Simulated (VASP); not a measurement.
# Ce2VO4 (I4/mmm) in VASP: further runs

The runs below take Ce2VO4 through single point, with r2SCAN, r2SCAN+D3(BJ).

All numbers are computed with VASP 6.6.1; they aren't measurements. Logs are shortened: lines on timing, memory, paths and dates and some standing lists are left out, and cuts for length are marked.

**1. The cell of the first run**

The structure is tetragonal, space group I4/mmm (No. 139). Conventional cell: a = 3.844 Å, b = 3.844 Å, c = 12.269 Å, α = 90.00°, β = 90.00°, γ = 90.00°. Within 3.1 Å of Ce (site symmetry 4mm) lie 9 O at 2.33 to 2.73 Å. Within 2.5 Å of O (site symmetry mmm) lie 2 V at 1.92 Å. O (site symmetry 4mm) has 1 V at 2.04 Å and 5 Ce at 2.33 to 2.73 Å and 4 O at 2.80 Å within 2.9 Å. Within 2.5 Å of V (site symmetry 4/mmm) lie 6 O at 1.92 to 2.04 Å.

**2. Single point, r2SCAN**

Contents of POSCAR:

```
Ce2VO4
1.0
    0.0000000000      3.8437309900      0.0000000000
    3.8437309900      0.0000000000      0.0000000000
    1.9218649900      1.9218649900     -6.1346546900
Ce O V
2 4 1
Direct
    0.3560000000      0.3560000000      0.2880000000
    0.6440000000      0.6440000000      0.7120000000
    0.5000000000      0.0000000000      0.0000000000
    0.0000000000      0.5000000000      0.0000000000
    0.1660000000      0.1660000000      0.6680000000
    0.8340000000      0.8340000000      0.3320000000
    0.0000000000      0.0000000000      0.0000000000
```

Contents of INCAR.step1:

```
PREC     = Accurate       # precision mode
ENCUT    = 800            # plane-wave cutoff, eV
ISMEAR   = -1             # smearing method
SIGMA    = 0.1            # smearing width, eV
LREAL    = F              # projectors in reciprocal space
LASPH    = T              # aspherical terms in the spheres
NELM     = 200            # most SCF steps
NBANDS   = 40             # bands
GGA      = PE             # functional
ALGO     = Normal         # electronic algorithm
EDIFF    = 1E-5           # SCF threshold, eV
LWAVE    = T              # write WAVECAR
LCHARG   = F              # write CHGCAR
GGA_COMPAT= F            
LMAXMIX  = 6              # l up to which the mixer works
```

Contents of INCAR.step2:

```
PREC     = Accurate       # precision mode
ENCUT    = 800            # plane-wave cutoff, eV
EDIFF    = 1E-6           # SCF threshold, eV
ISMEAR   = -1             # smearing method
SIGMA    = 0.1            # smearing width, eV
LREAL    = F              # projectors in reciprocal space
LASPH    = T              # aspherical terms in the spheres
NELM     = 200            # most SCF steps
ALGO     = Normal         # electronic algorithm
ISIF     = 2              # what is computed and relaxed
LWAVE    = F              # write WAVECAR
LCHARG   = F              # write CHGCAR
METAGGA  = R2SCAN         # meta-GGA
LMIXTAU  = T            
NBANDS   = 40             # bands
ISTART   = 1            
GGA_COMPAT= F            
LMAXMIX  = 6              # l up to which the mixer works
```

Contents of KPOINTS:

```
Automatic mesh
0
Gamma
  5 5 5
```

Potentials or basis: VASP PAW PBE potentials, release 64 (Ce, O, V_sv).

Started as:

```bash
cat potpaw_PBE.64/Ce/POTCAR potpaw_PBE.64/O/POTCAR potpaw_PBE.64/V_sv/POTCAR > POTCAR
cp INCAR.step1 INCAR
mpirun -np 1 vasp_std > vasp.out
cp INCAR.step2 INCAR
mpirun -np 1 vasp_std > vasp.out
```

OUTCAR:

```text
PREC = Accurate
   ENCUT = 800
   EDIFF = 1E-6
   ISMEAR = -1
   LREAL = F
   LASPH = T
   NELM = 200
   ISIF = 2
   METAGGA = R2SCAN
   ISTART = 1

 ion  position               nearest neighbor table
   1  0.356  0.356  0.288-   5 2.33
   2  0.644  0.644  0.712-   6 2.33
   3  0.500  0.000  0.000-   7 1.92   7 1.92
   4  0.000  0.500  0.000-   7 1.92   7 1.92
   5  0.166  0.166  0.668-   7 2.04   1 2.33
   6  0.834  0.834  0.332-   7 2.04   2 2.33
   7  0.000  0.000  0.000-   3 1.92   4 1.92   4 1.92   3 1.92   5 2.04   6 2.04

  LATTYP: Found a body centered tetragonal cell.
 ALAT       =     3.8437309900
 C/A-ratio  =     3.1920312353

  Lattice vectors:

 A1 = (  -1.9218649900,   1.9218660000,   6.1346546900)
 A2 = (   1.9218660000,  -1.9218649900,   6.1346546900)
 A3 = (   1.9218649900,   1.9218649900,  -6.1346546900)

Analysis of symmetry for initial positions (statically):
=====================================================================
 Subroutine PRICEL returns:
 Original cell was already a primitive cell.

 Routine SETGRP: Setting up the symmetry group for a
 body centered tetragonal supercell.

 Subroutine GETGRP returns: Found 16 space group operations
 (whereof 16 operations were pure point group operations)
 out of a pool of 16 trial point group operations.

The static configuration has the point symmetry D_4h.

Analysis of symmetry for dynamics (positions and initial velocities):
=====================================================================
 Subroutine PRICEL returns:
 Original cell was already a primitive cell.

 Routine SETGRP: Setting up the symmetry group for a
 body centered tetragonal supercell.

 Subroutine GETGRP returns: Found 16 space group operations
 (whereof 16 operations were pure point group operations)
 out of a pool of 16 trial point group operations.

The dynamic configuration has the point symmetry D_4h.

 Subroutine INISYM returns: Found 16 space group operations
 (whereof 16 operations are pure point group operations),
 and found     1 'primitive' translations

----------------------------------------------------------------------------------------

                                     Primitive cell

  volume of cell :      90.6350

  direct lattice vectors                    reciprocal lattice vectors
     0.000000000  3.843730990  0.000000000     0.000000000  0.260163888  0.081504159
     3.843730990  0.000000000  0.000000000     0.260163888  0.000000000  0.081504159
     1.921864990  1.921864990 -6.134654690     0.000000000  0.000000000 -0.163008360

  length of vectors
     3.843730990  3.843730990  6.709777809     0.272631944  0.272631944  0.163008360

  position of ions in fractional coordinates (direct lattice)
     0.356000000  0.356000000  0.288000000
     0.644000000  0.644000000  0.712000000
     0.500000000  0.000000000  0.000000000
     0.000000000  0.500000000  0.000000000
     0.166000000  0.166000000  0.668000000
     0.834000000  0.834000000  0.332000000
     0.000000000  0.000000000  0.000000000

  ion indices of the primitive-cell ions
   primitive index   ion index
                 1           1
                 2           2
                 3           3
                 4           4
                 5           5
                 6           6
                 7           7

----------------------------------------------------------------------------------------

 KPOINTS: Automatic mesh

Automatic generation of k-mesh.
 Grid dimensions read from file:
 generate k-points for:    5    5    5

 Generating k-lattice:

  Cartesian coordinates                     Fractional coordinates (reciprocal lattice)
     0.000000000  0.052032778  0.016300832     0.200000000  0.000000000  0.000000000
     0.052032778  0.000000000  0.016300832     0.000000000  0.200000000  0.000000000
     0.000000000  0.000000000 -0.032601672     0.000000000  0.000000000  0.200000000

  Length of vectors
     0.054526389  0.054526389  0.032601672

  Shift w.r.t. Gamma in fractional coordinates (k-lattice)
     0.000000000  0.000000000  0.000000000

 Subroutine IBZKPT returns following result:
 ===========================================

 Found     18 irreducible k-points:

 Following reciprocal coordinates:
            Coordinates               Weight
  0.000000  0.000000  0.000000      1.000000
  0.200000  0.000000 -0.000000      8.000000
  0.400000  0.000000 -0.000000      8.000000
  0.200000  0.200000 -0.000000      8.000000
  0.400000  0.200000  0.000000     16.000000
 -0.400000  0.200000  0.000000     16.000000
[... 10 lines left out ...]
  0.000000  0.000000  0.400000      2.000000
 -0.200000  0.000000  0.400000      4.000000
   k-points           NKPTS =     18   k-points in BZ     NKDIM =     18   number of bands    NBANDS=     40
   number of dos      NEDOS =    301   number of ions     NIONS =      7
   total plane-waves  NPLWV =  82944
   dimension x,y,z NGX =    36 NGY =   36 NGZ =   64
   dimension x,y,z NGXF=    72 NGYF=   72 NGZF=  128
   ions per type =               2   4   1
   NGX,Y,Z   is equivalent  to a cutoff of  15.57, 15.57, 15.86 a.u.
   NGXF,Y,Z  is equivalent  to a cutoff of  31.14, 31.14, 31.71 a.u.
 SYSTEM =  unknown system
   PREC   = accura    normal or accurate (medium, high low for compatibility)
   ISTART =      1    job   : 0-new  1-cont  2-samecut
   ICHARG =      0    charge: 1-file 2-atom 10-const
   ISPIN  =      1    spin polarized calculation?
   LNONCOLLINEAR =      F non collinear calculations
   LSORBIT =      F    spin-orbit coupling
   LASPH  =      T    aspherical Exc in radial PAW
   ENCUT  =  800.0 eV  58.80 Ry    7.67 a.u.   8.86  8.86 15.47*2*pi/ulx,y,z
   NELM   =    200;   NELMIN=  2; NELMDL=  0     # of ELM steps
   EDIFF  = 0.1E-05   stopping-criterion for ELM
   LREAL  =      F    real-space projection
   EDIFFG = 0.1E-04   stopping-criterion for IOM
   NSW    =      0    number of steps for IOM
   IBRION =     -1    ionic relax: 0-MD 1-quasi-New 2-CG
   NFREE  =      0    steps in history (QN), initial steepest desc. (CG)
   ISIF   =      2    stress and relaxation
   ISYM   =      2    0-nonsym 1-usesym 2-fastsym
   POTIM  = 0.5000    time-step for ionic-motion
   TEBEG  =    0.0;   TEEND  =   0.0 temperature during run
   PSTRESS=    0.0 pullay stress
   NELECT =      61.0000    total number of electrons
   NUPDOWN=      -1.0000    fix difference up-down
   EMIN   =  10.00;   EMAX   =-10.00  energy-range for DOS
   EFERMI =   0.00;   METHOD = LEGACY
   ISMEAR =    -1;   SIGMA  =   0.10  broadening in eV -4-tet -1-fermi 0-gaus
   EFERMI_NEDOS =   21; number of points for ismear=-14 and -15
   IALGO  =     38    algorithm
   IMIX   =      4    mixing-type and parameters
     AMIX     =   0.40;   BMIX     =  1.00
     AMIX_MAG =   1.60;   BMIX_MAG =  1.00
  volume/ion in A,a.u.               =      12.95        87.38
  Fermi-wavevector in a.u.,A,eV,Ry     =   1.434672  2.711138 28.004666  2.058285
  Thomas-Fermi vector in A             =   2.554055
   LORBIT       =      0    0 simple, 1 ext, 2 COOP (PROOUT), +10 PAW based schemes
   METAGGA = R2SCAN    functional components
   LHFCALC =     F    Hartree Fock is set to
   AEXX    =    0.0000 exact exchange contribution
   IVDW    =     0    specifies the selected vdW correction
   LEPSILON=     F    determine dielectric tensor
   LRPA    =     F    only Hartree local field effects (RPA)
 non-spin polarized calculation
  energy-cutoff  :      800.00
  volume of cell :       90.64
 maximum number of plane-waves:      4685
   NGX = 17   NGY = 17   NGZ = 31

 number of electron      61.0000004 magnetization

 Free energy of the ion-electron system (eV)
  ---------------------------------------------------
  ext. energy  EPLUGINS =         0.00000000
  ---------------------------------------------------
  free energy    TOTEN  =      -121.22478033 eV

  energy without entropy =     -120.84148681  energy(sigma->0) =     -121.03313357

 E-fermi :  10.0208     XC(G=0): -12.4838

 val. band max:       10.0133882280   @ k =   0.2000   0.0000  -0.0000
 cond. band min:      10.0219073887   @ k =  -0.4000   0.4000   0.0000
 fundamental gap:      0.0085191607
 Fermi energy:        10.0208028219

 k-point     1 :       0.0000    0.0000    0.0000
  band No.  band energies     occupation
      1     -57.7847      2.00000
      2     -30.6727      2.00000
      3     -30.6727      2.00000
      4     -30.4613      2.00000
      5     -26.6138      2.00000
      6     -26.4052      2.00000
[... 32 lines left out ...]
     39      10.7451      0.00143
     40      10.7473      0.00140

 k-point     2 :       0.2000    0.0000   -0.0000
  band No.  band energies     occupation
      1     -57.7843      2.00000
      2     -30.6923      2.00000
      3     -30.6718      2.00000
      4     -30.4598      2.00000
      5     -26.5755      2.00000
      6     -26.4065      2.00000
[... 32 lines left out ...]
     39      10.7082      0.00207
     40      10.7411      0.00149

 k-point     3 :       0.4000    0.0000   -0.0000
  band No.  band energies     occupation
      1     -57.7837      2.00000
      2     -30.7239      2.00000
      3     -30.6705      2.00000
      4     -30.4574      2.00000
      5     -26.5018      2.00000
      6     -26.4199      2.00000
[... 32 lines left out ...]
     39      10.6946      0.00237
     40      10.7812      0.00100

 k-point     4 :       0.2000    0.2000   -0.0000
  band No.  band energies     occupation
      1     -57.7839      2.00000
      2     -30.6920      2.00000
      3     -30.6902      2.00000
      4     -30.4586      2.00000
      5     -26.5360      2.00000
      6     -26.4116      2.00000
[... 32 lines left out ...]
     39      10.6584      0.00340
     40      10.7115      0.00200
[... 514 lines left out ...]
     39      10.6528      0.00359
     40      10.6967      0.00232

 k-point    17 :       0.0000    0.0000    0.4000
  band No.  band energies     occupation
      1     -57.7846      2.00000
      2     -30.6727      2.00000
      3     -30.6727      2.00000
      4     -30.4618      2.00000
      5     -26.5516      2.00000
      6     -26.4688      2.00000
[... 32 lines left out ...]
     39      10.6878      0.00253
     40      10.7285      0.00169

 k-point    18 :      -0.2000    0.0000    0.4000
  band No.  band energies     occupation
      1     -57.7843      2.00000
      2     -30.6923      2.00000
      3     -30.6718      2.00000
      4     -30.4602      2.00000
      5     -26.5100      2.00000
      6     -26.4730      2.00000
[... 32 lines left out ...]
     39      10.6636      0.00323
     40      10.6775      0.00281

------------------------ aborting loop because EDIFF is reached ----------------------------------------

  FORCE on cell =-STRESS in cart. coord.  units (eV):
  Direction    XX          YY          ZZ          XY          YZ          ZX
  --------------------------------------------------------------------------------------
  -------------------------------------------------------------------------------------
  Total       -2.0633204     -2.0633204     -0.9064588     -0.0000000     -0.0000001     -0.0000001
  in kB      -36.4738133    -36.4738133    -16.0236911     -0.0000000     -0.0000013     -0.0000013
  external PRESSURE =     -29.6571059 kB  Pullay stress =       0.0000000 kB

 VOLUME and BASIS-vectors are now :
 -----------------------------------------------------------------------------
  energy-cutoff  :      800.00
  volume of cell :       90.64
      direct lattice vectors                 reciprocal lattice vectors
     0.000000000  3.843730990  0.000000000     0.000000000  0.260163888  0.081504159
     3.843730990  0.000000000  0.000000000     0.260163888  0.000000000  0.081504159
     1.921864990  1.921864990 -6.134654690     0.000000000  0.000000000 -0.163008360

 POSITION                                       TOTAL-FORCE (eV/Angst)
 -----------------------------------------------------------------------------------
      1.92187      1.92187     -1.76678         0.000000      0.000000      0.158469
      3.84373      3.84373     -4.36787        -0.000000     -0.000000     -0.158469
      0.00000      1.92187      0.00000         0.000000     -0.000000      0.000000
      1.92187      0.00000      0.00000         0.000000      0.000000      0.000000
      1.92187      1.92187     -4.09795         0.000000      0.000000      0.832275
      3.84373      3.84373     -2.03671        -0.000000     -0.000000     -0.832275
      0.00000      0.00000      0.00000        -0.000000     -0.000000      0.000000
 -----------------------------------------------------------------------------------
    total drift:                                0.000000      0.000000      0.000000

  FREE ENERGIE OF THE ION-ELECTRON SYSTEM (eV)
  ---------------------------------------------------
  free  energy   TOTEN  =      -121.2247803253 eV

  energy  without entropy=     -120.8414868098  energy(sigma->0) =     -121.03313357
```

Wall time 13 min (1 thread of Intel Xeon 8259CL, shared host); peak memory 0.4 GiB.

What came out:

```
Free energy            : -121.2248 eV
Pressure               : -3.0 GPa
Largest force          : 0.832 eV/Å
Band gap on the k mesh : zero (an odd number of electrons rules out a gap without spin polarisation)
```

Forces on the atoms (eV/Å):
```
Ce   0.000  0.000  0.158
Ce   0.000  0.000 -0.158
O    0.000  0.000  0.000
O    0.000  0.000  0.000
O    0.000  0.000  0.832
O    0.000  0.000 -0.832
V    0.000  0.000  0.000
```

Caveat: the PAW data sets were made with another functional, which shifts forces and pressure a little; spin-orbit coupling is left out, which moves the levels of the heavy elements; an odd number of electrons without spin polarisation forces a metal; a magnetic or distorted state may lie lower; the run has no spin polarisation; semilocal functionals describe open f shells poorly, which spoils levels, moments and volumes. With open d or f shells a metallic result of r2SCAN can be an artefact of self-interaction; +U or a hybrid may open a gap.

[end of part 1 of 2]
